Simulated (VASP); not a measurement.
## TaSi14Ni16 (a cell with a defect): single point with PBEsol

The system is TaSi14Ni16 (a cell with a defect).

```
Si Ta Ni
1.0
    -5.13841    3.39706    5.59850
     5.13841   -3.39706    5.59850
     5.13841    3.39706   -5.59850
Si Ta Ni
14 1 16
Direct
  0.16994 0.19735 0.78667
  0.16584 0.69847 0.30863
  0.66760 0.20257 0.28392
  0.32827 0.29913 0.21298
  0.83533 0.29784 0.71947
  0.83823 0.78682 0.23603
  0.33720 0.13687 0.54586
  0.32981 0.61920 0.03749
  0.83158 0.11820 0.03491
  0.82912 0.61721 0.54737
  0.17417 0.38799 0.47549
  0.17392 0.88098 0.96831
  0.66957 0.38570 0.97434
  0.66663 0.88425 0.45961
  0.64803 0.75334 0.80979
  0.47520 0.09464 0.87979
  0.46311 0.60069 0.38010
  0.96638 0.09479 0.37513
  0.97169 0.60304 0.89562
  0.02791 0.39918 0.12331
  0.02635 0.89750 0.62348
  0.53837 0.41486 0.63033
  0.53240 0.89790 0.11631
  0.03165 0.40793 0.63613
  0.06166 0.91148 0.16178
  0.52583 0.40720 0.13318
  0.49932 0.92764 0.58565
  0.47220 0.10175 0.36857
  0.46736 0.57811 0.87905
  0.96532 0.08283 0.87139
  0.97040 0.58012 0.38384
```

```json
{"Program": "VASP 6.6.1", "Task": "single point", "Functional": "PBEsol", "Potentials or basis": "VASP PAW PBE potentials, release 64 (Si, Ta_pv, Ni)", "Cutoff": "520 eV", "k mesh": "3 × 2 × 3", "Occupations": "methfessel-paxton, width 0.1 eV", "Spin": "no spin polarisation"}
```

```
Pressure               : -6.1 GPa
Largest force          : 0.102 eV/Å
Band gap on the k mesh : zero (an odd number of electrons rules out a gap without spin polarisation)
```

Forces on the atoms (eV/Å):
```
Si  -0.066 -0.006  0.015
Si  -0.058  0.002  0.044
Si  -0.055 -0.003  0.009
Si   0.064  0.010 -0.005
Si   0.066 -0.001 -0.016
Si   0.038 -0.033 -0.012
Si  -0.099  0.001 -0.024
Si  -0.074  0.003 -0.032
Si  -0.067  0.002 -0.006
Si  -0.057 -0.011 -0.032
Si   0.074 -0.009  0.010
Si   0.089  0.001  0.013
Si   0.079  0.010  0.021
Si   0.070  0.003  0.022
Ta  -0.076  0.040  0.016
Ni   0.039  0.012  0.062
Ni   0.021  0.023 -0.005
Ni  -0.008  0.004  0.010
Ni   0.009 -0.010  0.009
Ni   0.016  0.006 -0.003
Ni   0.048 -0.058 -0.038
Ni   0.055 -0.007  0.003
Ni   0.027  0.046 -0.014
Ni  -0.007  0.000  0.004
Ni  -0.012 -0.050 -0.034
Ni  -0.005 -0.008  0.001
Ni  -0.035  0.025  0.013
Ni   0.007  0.016 -0.046
Ni  -0.041  0.035  0.035
Ni  -0.006  0.004  0.022
Ni  -0.035 -0.047 -0.044
```

Stress tensor (GPa, compression positive):
```
-6.76 -0.19  0.32
-0.19 -7.10 -1.56
 0.32 -1.56 -4.47
```

Levels at points of the mesh, in eV from the Fermi level:
| k point | band 111 | band 112 | band 113 | band 114 | band 115 | band 116 |
| --- | --- | --- | --- | --- | --- | --- |
| (0.00, 0.00, 0.00) | -0.59 | -0.35 | -0.32 | 0.21 | 0.29 | 0.48 |
| (0.00, 0.50, 0.00) | -0.70 | -0.40 | -0.03 | 0.21 | 0.32 | 0.46 |

Run time: 74 min on 1 thread of Intel Xeon 8259CL, with other jobs on the host, peak memory 0.78 GiB.

Caveat: the k points lie up to 0.41 Å⁻¹ apart, too coarse for converged energies and pressures of a metal; the PAW data sets were made with another functional, which shifts forces and pressure a little; spin-orbit coupling is left out, which moves the levels of the heavy elements; an odd number of electrons without spin polarisation forces a metal; a magnetic or distorted state may lie lower. Spin polarisation is off, so any magnetic state and its effect on volume and gap are missing.
